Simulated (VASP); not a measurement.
# SiSeS in VASP: single point with PBE+D3(BJ)

Aim: the single point of SiSeS with PBE+D3(BJ).

All numbers are computed with VASP 6.6.1; they aren't measurements. Logs are shortened: lines on timing, memory, paths and dates and some standing lists are left out, and cuts for length are marked.

**1. The cell of the first run**

The cell holds a slab with vacuum, 6 atoms: a = 3.375 Å, b = 3.375 Å, c = 23.021 Å, α = 90.00°, β = 90.00°, γ = 120.00°.

**2. Single point, PBE+D3(BJ)**

The input, INCAR:

```
SYSTEM = SiSeS
PREC     = Accurate       ! precision mode
ENCUT    = 400            ! plane-wave cutoff, eV
EDIFF    = 1E-6           ! SCF threshold, eV
ISMEAR   = 0              ! smearing method
SIGMA    = 0.05           ! smearing width, eV
LREAL    = .False.        ! projectors in reciprocal space
LASPH    = .True.         ! aspherical terms in the spheres
NELM     = 120            ! most SCF steps
ALGO     = Normal         ! electronic algorithm
ISIF     = 2              ! what is computed and relaxed
LWAVE    = .False.        ! write WAVECAR
LCHARG   = .False.        ! write CHGCAR
LDIPOL   = .True.       
IDIPOL   = 3            
DIPOL    = 0.5 0.5 0.418
GGA      = PE             ! functional
IVDW     = 12             ! dispersion correction
NBANDS   = 25             ! bands
GGA_COMPAT= .False.      
NELMDL   = -8
```

The input, KPOINTS:

```
regular mesh
0
Gamma
  9 9 1
  0 0 0
```

The input, POSCAR:

```
SiSeS
1.0
    3.3749372877      0.0000000000      0.0000000000
   -1.6874686438      2.9227814273      0.0000000000
    0.0000000000      0.0000000000     23.0208509056
Si S Se
2 2 2
Direct
    0.0000000000      0.0000000000      0.2587628958
    0.0000000000      0.0000000000      0.5779069121
    0.3333333333      0.6666666667      0.3153847563
    0.3333333333      0.6666666667      0.5212850516
    0.6666666667      0.3333333333      0.1954749639
    0.6666666667      0.3333333333      0.6411948440
```

Potentials or basis: VASP PAW PBE potentials, release 64 (Si, S, Se).

Started as:

```console
$ cat potpaw_PBE.64/Si/POTCAR potpaw_PBE.64/S/POTCAR potpaw_PBE.64/Se/POTCAR > POTCAR
$ mpirun -np 1 vasp_std > vasp.out
```

OUTCAR:

```text
SYSTEM = SiSeS
   PREC = Accurate
   ENCUT = 400
   EDIFF = 1E-6
   ISMEAR = 0
   LREAL = .False.
   LASPH = .True.
   NELM = 120
   ISIF = 2
   GGA = PE
   IVDW = 12
   NELMDL = -8
 IVDW          = 12

 ion  position               nearest neighbor table
   1  0.000  0.000  0.259-   3 2.34   3 2.34   3 2.34   5 2.43   5 2.43   5 2.43
   2  0.000  0.000  0.578-   4 2.34   4 2.34   4 2.34   6 2.43   6 2.43   6 2.43
   3  0.333  0.667  0.315-   1 2.34   1 2.34   1 2.34
   4  0.333  0.667  0.521-   2 2.34   2 2.34   2 2.34
   5  0.667  0.333  0.195-   1 2.43   1 2.43   1 2.43
   6  0.667  0.333  0.641-   2 2.43   2 2.43   2 2.43

  LATTYP: Found a hexagonal cell.
 ALAT       =     3.3749372877
 C/A-ratio  =     6.8211196070

  Lattice vectors:

 A1 = (   3.3749372877,   0.0000000000,   0.0000000000)
 A2 = (  -1.6874686438,   2.9227814273,   0.0000000000)
 A3 = (   0.0000000000,   0.0000000000,  23.0208509056)

Analysis of symmetry for initial positions (statically):
=====================================================================
 Subroutine PRICEL returns:
 Original cell was already a primitive cell.

 Routine SETGRP: Setting up the symmetry group for a
 hexagonal supercell.

 Subroutine GETGRP returns: Found 12 space group operations
 (whereof  6 operations were pure point group operations)
 out of a pool of 24 trial point group operations.

The static configuration has the point symmetry C_3v.
 The point group associated with its full space group is D_3h.

Analysis of symmetry for dynamics (positions and initial velocities):
=====================================================================
 Subroutine PRICEL returns:
 Original cell was already a primitive cell.

 Routine SETGRP: Setting up the symmetry group for a
 hexagonal supercell.

 Subroutine GETGRP returns: Found 12 space group operations
 (whereof  6 operations were pure point group operations)
 out of a pool of 24 trial point group operations.

The dynamic configuration has the point symmetry C_3v.
 The point group associated with its full space group is D_3h.

 Subroutine INISYM returns: Found 12 space group operations
 (whereof  6 operations are pure point group operations),
 and found     1 'primitive' translations

----------------------------------------------------------------------------------------

                                     Primitive cell

  volume of cell :     227.0824

  direct lattice vectors                    reciprocal lattice vectors
     3.374937288  0.000000000  0.000000000     0.296301802  0.171069925  0.000000000
    -1.687468644  2.922781427  0.000000000     0.000000000  0.342139850  0.000000000
     0.000000000  0.000000000 23.020850906     0.000000000  0.000000000  0.043438881

  length of vectors
     3.374937288  3.374937288 23.020850906     0.342139850  0.342139850  0.043438881

  position of ions in fractional coordinates (direct lattice)
     0.000000000  0.000000000  0.258762896
     0.000000000  0.000000000  0.577906912
     0.333333333  0.666666667  0.315384756
     0.333333333  0.666666667  0.521285052
     0.666666667  0.333333333  0.195474964
     0.666666667  0.333333333  0.641194844

  ion indices of the primitive-cell ions
   primitive index   ion index
                 1           1
                 2           2
                 3           3
                 4           4
                 5           5
                 6           6

----------------------------------------------------------------------------------------

 KPOINTS: regular mesh

Automatic generation of k-mesh.
 Grid dimensions read from file:
 generate k-points for:    9    9    1

 Generating k-lattice:

  Cartesian coordinates                     Fractional coordinates (reciprocal lattice)
     0.032922422  0.019007769  0.000000000     0.111111111  0.000000000  0.000000000
     0.000000000  0.038015539  0.000000000     0.000000000  0.111111111  0.000000000
     0.000000000  0.000000000  0.043438881     0.000000000  0.000000000  1.000000000

  Length of vectors
     0.038015539  0.038015539  0.043438881

  Shift w.r.t. Gamma in fractional coordinates (k-lattice)
     0.000000000  0.000000000  0.000000000

 Subroutine IBZKPT returns following result:
 ===========================================

 Found     12 irreducible k-points:

 Following reciprocal coordinates:
            Coordinates               Weight
  0.000000  0.000000  0.000000      1.000000
  0.111111  0.000000  0.000000      6.000000
  0.222222 -0.000000  0.000000      6.000000
  0.333333 -0.000000  0.000000      6.000000
  0.444444 -0.000000  0.000000      6.000000
  0.111111  0.111111  0.000000      6.000000
  0.222222  0.111111  0.000000     12.000000
  0.333333  0.111111  0.000000     12.000000
  0.444444  0.111111  0.000000      6.000000
  0.222222  0.222222  0.000000      6.000000
  0.333333  0.222222  0.000000     12.000000
  0.333333  0.333333  0.000000      2.000000
   k-points           NKPTS =     12   k-points in BZ     NKDIM =     12   number of bands    NBANDS=     25
   number of dos      NEDOS =    301   number of ions     NIONS =      6
   total plane-waves  NPLWV =  86400
   dimension x,y,z NGX =    24 NGY =   24 NGZ =  150
   dimension x,y,z NGXF=    48 NGYF=   48 NGZF=  300
   ions per type =               2   2   2
   NGX,Y,Z   is equivalent  to a cutoff of  11.82, 11.82, 10.83 a.u.
   NGXF,Y,Z  is equivalent  to a cutoff of  23.64, 23.64, 21.66 a.u.
 SYSTEM =  SiSeS
   PREC   = accura    normal or accurate (medium, high low for compatibility)
   ISTART =      0    job   : 0-new  1-cont  2-samecut
   ICHARG =      2    charge: 1-file 2-atom 10-const
   ISPIN  =      1    spin polarized calculation?
   LNONCOLLINEAR =      F non collinear calculations
   LSORBIT =      F    spin-orbit coupling
   LASPH  =      T    aspherical Exc in radial PAW
   ENCUT  =  400.0 eV  29.40 Ry    5.42 a.u.   5.50  5.50 37.54*2*pi/ulx,y,z
   NELM   =    120;   NELMIN=  2; NELMDL= -8     # of ELM steps
   EDIFF  = 0.1E-05   stopping-criterion for ELM
   LREAL  =      F    real-space projection
   EDIFFG = 0.1E-04   stopping-criterion for IOM
   NSW    =      0    number of steps for IOM
   IBRION =     -1    ionic relax: 0-MD 1-quasi-New 2-CG
   NFREE  =      0    steps in history (QN), initial steepest desc. (CG)
   ISIF   =      2    stress and relaxation
   ISYM   =      2    0-nonsym 1-usesym 2-fastsym
   POTIM  = 0.5000    time-step for ionic-motion
   TEBEG  =    0.0;   TEEND  =   0.0 temperature during run
   PSTRESS=    0.0 pullay stress
   NELECT =      32.0000    total number of electrons
   NUPDOWN=      -1.0000    fix difference up-down
   EMIN   =  10.00;   EMAX   =-10.00  energy-range for DOS
   EFERMI =   0.00;   METHOD = LEGACY
   ISMEAR =     0;   SIGMA  =   0.05  broadening in eV -4-tet -1-fermi 0-gaus
   EFERMI_NEDOS =   21; number of points for ismear=-14 and -15
   IALGO  =     38    algorithm
   IMIX   =      4    mixing-type and parameters
     AMIX     =   0.40;   BMIX     =  1.00
     AMIX_MAG =   1.60;   BMIX_MAG =  1.00
  volume/ion in A,a.u.               =      37.85       255.40
  Fermi-wavevector in a.u.,A,eV,Ry     =   0.851916  1.609889  9.874587  0.725762
  Thomas-Fermi vector in A             =   1.968124
   LORBIT       =      0    0 simple, 1 ext, 2 COOP (PROOUT), +10 PAW based schemes
   GGA     = PE    functional components
   LHFCALC =     F    Hartree Fock is set to
   AEXX    =    0.0000 exact exchange contribution
   IVDW    =    12    specifies the selected vdW correction
   LEPSILON=     F    determine dielectric tensor
   LRPA    =     F    only Hartree local field effects (RPA)
 non-spin polarized calculation
 Gauss-broadening in eV      SIGMA  =   0.05
  energy-cutoff  :      400.00
  volume of cell :      227.08
 maximum number of plane-waves:      4215
 NGX is ok and might be reduce to    24
   NGX = 11   NGY = 11   NGZ = 75

 dipolmoment           0.000000      0.000000      0.000090 electrons x Angstroem

 number of electron      32.0000002 magnetization

 dipolmoment           0.000000      0.000000     -0.000006 electrons x Angstroem

 Free energy of the ion-electron system (eV)
  ---------------------------------------------------
  ext. energy  EPLUGINS =         0.00000000
  ---------------------------------------------------
  free energy    TOTEN  =       -28.55248800 eV

  energy without entropy =      -28.55248800  energy(sigma->0) =      -28.55248800

 E-fermi :   0.1524     XC(G=0):  -5.6606

 val. band max:       -0.0912369815   @ k =   0.1111   0.0000   0.0000
 cond. band min:       0.6146630253   @ k =   0.4444  -0.0000   0.0000
 fundamental gap:      0.7059000068
 Fermi energy:         0.1524208003

 k-point     1 :       0.0000    0.0000    0.0000
  band No.  band energies     occupation
      1     -15.5524      2.00000
      2     -15.5505      2.00000
      3     -13.2621      2.00000
      4     -13.2562      2.00000
      5      -6.1809      2.00000
      6      -6.1273      2.00000
[... 17 lines left out ...]
     24       4.4623      0.00000
     25       4.9280      0.00000

 k-point     2 :       0.1111    0.0000    0.0000
  band No.  band energies     occupation
      1     -15.3780      2.00000
      2     -15.3761      2.00000
      3     -13.1400      2.00000
      4     -13.1342      2.00000
      5      -6.1117      2.00000
      6      -6.0625      2.00000
[... 17 lines left out ...]
     24       4.9361      0.00000
     25       5.3718      0.00000
[... 250 lines left out ...]
     24       6.4440      0.00000
     25       6.9136      0.00000

 k-point    12 :       0.3333    0.3333    0.0000
  band No.  band energies     occupation
      1     -12.4632      2.00000
      2     -12.4577      2.00000
      3     -12.2818      2.00000
      4     -12.2817      2.00000
      5      -8.5436      2.00000
      6      -8.5426      2.00000
[... 17 lines left out ...]
     24       6.8396      0.00000
     25       8.1783      0.00000

------------------------ aborting loop because EDIFF is reached ----------------------------------------

 vacuum level on the upper side and lower side of the slab       (xc-potential included)        -0.203        -0.204

 Edisp (eV)   -1.67245

 E8    (eV) :    -0.6895

  FORCE on cell =-STRESS in cart. coord.  units (eV):
  Direction    XX          YY          ZZ          XY          YZ          ZX
  --------------------------------------------------------------------------------------
  -------------------------------------------------------------------------------------
  Total      -0.11193    -0.11193    -0.33889    -0.00000     0.00000     0.00000
  in kB      -0.78974    -0.78974    -2.39107    -0.00000     0.00000     0.00000
  external pressure =       -1.32 kB  Pullay stress =        0.00 kB

 VOLUME and BASIS-vectors are now :
 -----------------------------------------------------------------------------
  energy-cutoff  :      400.00
  volume of cell :      227.08
      direct lattice vectors                 reciprocal lattice vectors
     3.374937288  0.000000000  0.000000000     0.296301802  0.171069925  0.000000000
    -1.687468644  2.922781427  0.000000000     0.000000000  0.342139850  0.000000000
     0.000000000  0.000000000 23.020850906     0.000000000  0.000000000  0.043438881

 POSITION                                       TOTAL-FORCE (eV/Angst)
 -----------------------------------------------------------------------------------
      0.00000      0.00000      5.95694        -0.000000      0.000000      0.046174
      0.00000      0.00000     13.30391        -0.000000      0.000000     -0.046174
     -0.00000      1.94852      7.26043        -0.000000      0.000000      0.021512
     -0.00000      1.94852     12.00043        -0.000000      0.000000     -0.021512
      1.68747      0.97426      4.50000         0.000000     -0.000000     -0.015727
      1.68747      0.97426     14.76085         0.000000     -0.000000      0.015727
 -----------------------------------------------------------------------------------
    total drift:                               -0.000000      0.000000     -0.000148

  FREE ENERGIE OF THE ION-ELECTRON SYSTEM (eV)
  ---------------------------------------------------
  free  energy   TOTEN  =       -30.2249429172 eV

  energy  without entropy=      -30.2249429172  energy(sigma->0) =      -30.22494292

 vacuum level on the upper side and lower side of the slab         5.314         5.314
```

It took 82 s on 1 thread of Intel Xeon 8481C, shared host; peak memory 0.3 GiB.

What came out:

| Item | Value |
| --- | --- |
| Free energy | -30.2249 eV |
| Largest force | 0.046 eV/Å |
| Band gap on the k mesh | 0.71 eV (least direct gap 1.46 eV) |
| Dispersion energy per atom | -0.279 eV |

Forces on the atoms (eV/Å):
```
Si   0.000  0.000  0.046
Si   0.000  0.000 -0.046
S    0.000  0.000  0.022
S    0.000  0.000 -0.022
Se   0.000  0.000 -0.016
Se   0.000  0.000  0.016
```

Levels at points of the mesh, in eV from the valence-band top:
```
           k point  band 12  band 13  band 14  band 15  band 16  band 17  band 18  band 19  band 20  band 21
(0.00, 0.00, 0.00)    -1.25    -0.03    -0.03    -0.03    -0.03     2.69     2.82     3.95     3.97     4.55
```

Caveat: semilocal functionals underestimate gaps, and a narrow one can read as zero.
